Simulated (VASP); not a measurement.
# K3Pd (Pm-3m) in VASP: further runs, part 2 of 3

VASP 6.6.1. The steps go on from the part before.

### Step 3. Single point, PBE

Contents of INCAR:

```
ALGO = Normal
EDIFF = 1E-6
ENCUT = 500
GGA = PE
GGA_COMPAT = F
ISIF = 2
ISMEAR = -1
LASPH = T
LCHARG = F
LREAL = F
LWAVE = F
NBANDS = 26
NELM = 120
PREC = Accurate
SIGMA = 0.006
```

Contents of KPOINTS:

```
k-points
0
Gamma
  1 1 1
```

Contents of POSCAR:

```
K3Pd
1.0
    5.4450130000      0.0000000000      0.0000000000
    0.0000000000      5.4450130000      0.0000000000
    0.0000000000      0.0000000000      5.4450130000
K Pd
3 1
Direct
    0.5000000000      0.5000000000      0.0000000000
    0.5000000000      0.0000000000      0.5000000000
    0.0000000000      0.5000000000      0.5000000000
    0.0000000000      0.0000000000      0.0000000000
```

Potentials or basis: VASP PAW PBE potentials, release 64 (K_sv, Pd).

Run with:

```console
cat potpaw_PBE.64/K_sv/POTCAR potpaw_PBE.64/Pd/POTCAR > POTCAR
mpirun -np 1 vasp_gam > vasp.out
```

OUTCAR:

```text
EDIFF = 1E-6
   ENCUT = 500
   GGA = PE
   ISIF = 2
   ISMEAR = -1
   LASPH = T
   LREAL = F
   NELM = 120
   PREC = Accurate

 ion  position               nearest neighbor table
   1  0.500  0.500  0.000-
   2  0.500  0.000  0.500-
   3  0.000  0.500  0.500-
   4  0.000  0.000  0.000-

  LATTYP: Found a simple cubic cell.
 ALAT       =     5.4450130000

  Lattice vectors:

 A1 = (   5.4450130000,   0.0000000000,   0.0000000000)
 A2 = (   0.0000000000,   5.4450130000,   0.0000000000)
 A3 = (   0.0000000000,   0.0000000000,   5.4450130000)

Analysis of symmetry for initial positions (statically):
=====================================================================
 Subroutine PRICEL returns:
 Original cell was already a primitive cell.

 Routine SETGRP: Setting up the symmetry group for a
 simple cubic supercell.

 Subroutine GETGRP returns: Found 48 space group operations
 (whereof 48 operations were pure point group operations)
 out of a pool of 48 trial point group operations.

The static configuration has the point symmetry O_h .

Analysis of symmetry for dynamics (positions and initial velocities):
=====================================================================
 Subroutine PRICEL returns:
 Original cell was already a primitive cell.

 Routine SETGRP: Setting up the symmetry group for a
 simple cubic supercell.

 Subroutine GETGRP returns: Found 48 space group operations
 (whereof 48 operations were pure point group operations)
 out of a pool of 48 trial point group operations.

The dynamic configuration has the point symmetry O_h .

 Subroutine INISYM returns: Found 48 space group operations
 (whereof 48 operations are pure point group operations),
 and found     1 'primitive' translations

----------------------------------------------------------------------------------------

                                     Primitive cell

  volume of cell :     161.4347

  direct lattice vectors                    reciprocal lattice vectors
     5.445013000  0.000000000  0.000000000     0.183654291  0.000000000  0.000000000
     0.000000000  5.445013000  0.000000000     0.000000000  0.183654291  0.000000000
     0.000000000  0.000000000  5.445013000     0.000000000  0.000000000  0.183654291

  length of vectors
     5.445013000  5.445013000  5.445013000     0.183654291  0.183654291  0.183654291

  position of ions in fractional coordinates (direct lattice)
     0.500000000  0.500000000  0.000000000
     0.500000000  0.000000000  0.500000000
     0.000000000  0.500000000  0.500000000
     0.000000000  0.000000000  0.000000000

  ion indices of the primitive-cell ions
   primitive index   ion index
                 1           1
                 2           2
                 3           3
                 4           4

----------------------------------------------------------------------------------------

 KPOINTS: k-points

Automatic generation of k-mesh.
 Grid dimensions read from file:
 generate k-points for:    1    1    1

 Generating k-lattice:

  Cartesian coordinates                     Fractional coordinates (reciprocal lattice)
     0.183654291  0.000000000  0.000000000     1.000000000  0.000000000  0.000000000
     0.000000000  0.183654291  0.000000000     0.000000000  1.000000000  0.000000000
     0.000000000  0.000000000  0.183654291     0.000000000  0.000000000  1.000000000

  Length of vectors
     0.183654291  0.183654291  0.183654291

  Shift w.r.t. Gamma in fractional coordinates (k-lattice)
     0.000000000  0.000000000  0.000000000

 Subroutine IBZKPT returns following result:
 ===========================================

 Found      1 irreducible k-points:

 Following reciprocal coordinates:
            Coordinates               Weight
  0.000000  0.000000  0.000000      1.000000
   k-points           NKPTS =      1   k-points in BZ     NKDIM =      1   number of bands    NBANDS=     26
   number of dos      NEDOS =    301   number of ions     NIONS =      4
   total plane-waves  NPLWV =  64000
   dimension x,y,z NGX =    40 NGY =   40 NGZ =   40
   dimension x,y,z NGXF=    80 NGYF=   80 NGZF=   80
   ions per type =               3   1
   NGX,Y,Z   is equivalent  to a cutoff of  12.21, 12.21, 12.21 a.u.
   NGXF,Y,Z  is equivalent  to a cutoff of  24.43, 24.43, 24.43 a.u.
 SYSTEM =  unknown system
   PREC   = accura    normal or accurate (medium, high low for compatibility)
   ISTART =      0    job   : 0-new  1-cont  2-samecut
   ICHARG =      2    charge: 1-file 2-atom 10-const
   ISPIN  =      1    spin polarized calculation?
   LNONCOLLINEAR =      F non collinear calculations
   LSORBIT =      F    spin-orbit coupling
   LASPH  =      T    aspherical Exc in radial PAW
   ENCUT  =  500.0 eV  36.75 Ry    6.06 a.u.   9.93  9.93  9.93*2*pi/ulx,y,z
   NELM   =    120;   NELMIN=  2; NELMDL= -5     # of ELM steps
   EDIFF  = 0.1E-05   stopping-criterion for ELM
   LREAL  =      F    real-space projection
   EDIFFG = 0.1E-04   stopping-criterion for IOM
   NSW    =      0    number of steps for IOM
   IBRION =     -1    ionic relax: 0-MD 1-quasi-New 2-CG
   NFREE  =      0    steps in history (QN), initial steepest desc. (CG)
   ISIF   =      2    stress and relaxation
   ISYM   =      2    0-nonsym 1-usesym 2-fastsym
   POTIM  = 0.5000    time-step for ionic-motion
   TEBEG  =    0.0;   TEEND  =   0.0 temperature during run
   PSTRESS=    0.0 pullay stress
   NELECT =      37.0000    total number of electrons
   NUPDOWN=      -1.0000    fix difference up-down
   EMIN   =  10.00;   EMAX   =-10.00  energy-range for DOS
   EFERMI =   0.00;   METHOD = LEGACY
   ISMEAR =    -1;   SIGMA  =   0.01  broadening in eV -4-tet -1-fermi 0-gaus
   EFERMI_NEDOS =   21; number of points for ismear=-14 and -15
   IALGO  =     38    algorithm
   IMIX   =      4    mixing-type and parameters
     AMIX     =   0.40;   BMIX     =  1.00
     AMIX_MAG =   1.60;   BMIX_MAG =  1.00
  volume/ion in A,a.u.               =      40.36       272.35
  Fermi-wavevector in a.u.,A,eV,Ry     =   1.001866  1.893253 13.656662  1.003736
  Thomas-Fermi vector in A             =   2.134316
   LORBIT       =      0    0 simple, 1 ext, 2 COOP (PROOUT), +10 PAW based schemes
   GGA     = PE    functional components
   LHFCALC =     F    Hartree Fock is set to
   AEXX    =    0.0000 exact exchange contribution
   IVDW    =     0    specifies the selected vdW correction
   LEPSILON=     F    determine dielectric tensor
   LRPA    =     F    only Hartree local field effects (RPA)
 non-spin polarized calculation
  energy-cutoff  :      500.00
  volume of cell :      161.43
 maximum number of plane-waves:      2034
 NGX is ok and might be reduce to    40

 number of electron      37.0000014 magnetization

 Free energy of the ion-electron system (eV)
  ---------------------------------------------------
  ext. energy  EPLUGINS =         0.00000000
  ---------------------------------------------------
  free energy    TOTEN  =        -9.71538942 eV

  energy without entropy =       -9.70707165  energy(sigma->0) =       -9.71123053

 E-fermi :   1.8352     XC(G=0):  -7.3429

 val. band max:        1.8351558920   @ k =   0.0000   0.0000   0.0000
 cond. band min:       3.8891297202   @ k =   0.0000   0.0000   0.0000
 fundamental gap:      2.0539738282
 Fermi energy:         1.8351558920

 k-point     1 :       0.0000    0.0000    0.0000
  band No.  band energies     occupation
      1     -30.3180      2.00000
      2     -30.2669      2.00000
      3     -30.2669      2.00000
      4     -13.9406      2.00000
      5     -13.9406      2.00000
      6     -13.9406      2.00000
      7     -13.7662      2.00000
      8     -13.7662      2.00000
      9     -13.7662      2.00000
     10     -13.6476      2.00000
     11     -13.6476      2.00000
     12     -13.6476      2.00000
     13      -1.6402      2.00000
     14      -0.6903      2.00000
     15      -0.6903      2.00000
     16      -0.5390      2.00000
     17      -0.5390      2.00000
     18      -0.5390      2.00000
     19       1.8352      1.00000
     20       3.8891      0.00000
     21       3.8891      0.00000
     22       3.9427      0.00000
     23       3.9427      0.00000
     24       3.9427      0.00000
     25       4.8618      0.00000
     26       4.8618      0.00000

------------------------ aborting loop because EDIFF is reached ----------------------------------------

  FORCE on cell =-STRESS in cart. coord.  units (eV):
  Direction    XX          YY          ZZ          XY          YZ          ZX
  --------------------------------------------------------------------------------------
  -------------------------------------------------------------------------------------
  Total       -3.7082334     -3.7082334     -3.7082334     -0.0000000      0.0000000      0.0000000
  in kB      -36.8028012    -36.8028012    -36.8028012     -0.0000000      0.0000000      0.0000000
  external PRESSURE =     -36.8028012 kB  Pullay stress =       0.0000000 kB

 VOLUME and BASIS-vectors are now :
 -----------------------------------------------------------------------------
  energy-cutoff  :      500.00
  volume of cell :      161.43
      direct lattice vectors                 reciprocal lattice vectors
     5.445013000  0.000000000  0.000000000     0.183654291  0.000000000  0.000000000
     0.000000000  5.445013000  0.000000000     0.000000000  0.183654291  0.000000000
     0.000000000  0.000000000  5.445013000     0.000000000  0.000000000  0.183654291

 POSITION                                       TOTAL-FORCE (eV/Angst)
 -----------------------------------------------------------------------------------
      2.72251      2.72251      0.00000         0.000000      0.000000      0.000000
      2.72251      0.00000      2.72251         0.000000      0.000000      0.000000
      0.00000      2.72251      2.72251         0.000000      0.000000      0.000000
      0.00000      0.00000      0.00000         0.000000      0.000000      0.000000
 -----------------------------------------------------------------------------------
    total drift:                               -0.000000     -0.000000     -0.000000

  FREE ENERGIE OF THE ION-ELECTRON SYSTEM (eV)
  ---------------------------------------------------
  free  energy   TOTEN  =        -9.7153894155 eV

  energy  without entropy=       -9.7070716493  energy(sigma->0) =       -9.71123053
```

OSZICAR:

```text
N       E                     dE             d eps       ncg     rms          rms(c)
DAV:   1     0.416985514519E+03    0.41699E+03   -0.16545E+04    52   0.122E+03
DAV:   2     0.256124704874E+02   -0.39137E+03   -0.37513E+03    86   0.316E+02
DAV:   3    -0.843509692858E+01   -0.34048E+02   -0.33820E+02    64   0.101E+02
DAV:   4    -0.999892625855E+01   -0.15638E+01   -0.15290E+01    94   0.160E+01
DAV:   5    -0.100205850314E+02   -0.21659E-01   -0.21650E-01    62   0.194E+00    0.280E+00
DAV:   6    -0.976900341246E+01    0.25158E+00   -0.14247E+00    54   0.471E+00    0.266E+00
DAV:   7    -0.972488194841E+01    0.44121E-01   -0.28341E-01    68   0.224E+00    0.113E+00
DAV:   8    -0.971366715407E+01    0.11215E-01   -0.41822E-02    68   0.996E-01    0.289E-01
DAV:   9    -0.971504449115E+01   -0.13773E-02   -0.87752E-03    68   0.475E-01    0.158E-01
DAV:  10    -0.971532279488E+01   -0.27830E-03   -0.68752E-04    56   0.159E-01    0.699E-02
DAV:  11    -0.971538717872E+01   -0.64384E-04   -0.98210E-05    68   0.481E-02    0.149E-02
DAV:  12    -0.971539007716E+01   -0.28984E-05   -0.10575E-05    70   0.119E-02    0.541E-03
DAV:  13    -0.971538941547E+01    0.66169E-06   -0.12009E-06    44   0.515E-03
   1 F= -.97153894E+01 E0= -.97112305E+01  d E =-.831777E-02
```

stdout:

```text
POSCAR found type information on POSCAR K Pd
 POSCAR found :  2 types and       4 ions
 scaLAPACK will be used
 LDA part: xc-table for (Slater+PW92), standard interpolation
 POSCAR, INCAR and KPOINTS ok, starting setup
 FFT: planning ... GRIDC
 FFT: planning ... GRID_SOFT
 FFT: planning ... GRID
 WAVECAR not read
 entering main loop
```

Run time: 12 s. Hardware: 1 thread of Intel Xeon (Emerald Rapids), shared host; peak memory 0.22 GiB.

What came out:

| Item | Value |
| --- | --- |
| Free energy | -9.7154 eV |
| Pressure | -3.7 GPa |
| Band gap on the k mesh | zero (an odd number of electrons rules out a gap without spin polarisation) |

Caveat: the k points lie up to 1.15 Å⁻¹ apart, too coarse for converged energies and pressures of a metal.

### Step 4. Single point, PBE+D3(BJ)

Contents of INCAR:

```
ALGO     = Normal         # electronic algorithm
EDIFF    = 1E-6           # SCF threshold, eV
ENCUT    = 500            # plane-wave cutoff, eV
GGA      = PE             # functional
GGA_COMPAT= F            
ISIF     = 2              # what is computed and relaxed
ISMEAR   = 1              # smearing method
IVDW     = 12             # dispersion correction
LASPH    = T              # aspherical terms in the spheres
LCHARG   = F              # write CHGCAR
LREAL    = F              # projectors in reciprocal space
LWAVE    = F              # write WAVECAR
NBANDS   = 26             # bands
NELM     = 120            # most SCF steps
PREC     = Accurate       # precision mode
SIGMA    = 0.1            # smearing width, eV
```

KPOINTS is that of step 3.

POSCAR is that of step 3.

Run with:

```console
cat potpaw_PBE.64/K_sv/POTCAR potpaw_PBE.64/Pd/POTCAR > POTCAR
mpirun -np 1 vasp_gam > vasp.out
```

Wall time 14 s (1 thread of Intel Xeon 8481C, shared host); peak memory 0.22 GiB.

Results (log left out):

```yaml
Free_energy: -10.5773 eV
Pressure: -4.5 GPa
Band_gap_on_the_k_mesh: zero (an odd number of electrons rules out a gap without spin polarisation)
Dispersion_energy_per_atom: -0.210 eV
```

Levels at points of the mesh, in eV from the Fermi level:
| k point | band 14 | band 15 | band 16 | band 17 | band 18 | band 19 | band 20 | band 21 | band 22 | band 23 |
| --- | --- | --- | --- | --- | --- | --- | --- | --- | --- | --- |
| (0.00, 0.00, 0.00) | -2.53 | -2.53 | -2.37 | -2.37 | -2.37 | 0.00 | 2.05 | 2.05 | 2.11 | 2.11 |

Caveat: the k points lie up to 1.15 Å⁻¹ apart, too coarse for converged energies and pressures of a metal; three body term missing.

[end of part 2 of 3]

The gap in the log of VASP goes by the Fermi energy; the results here count the filled bands.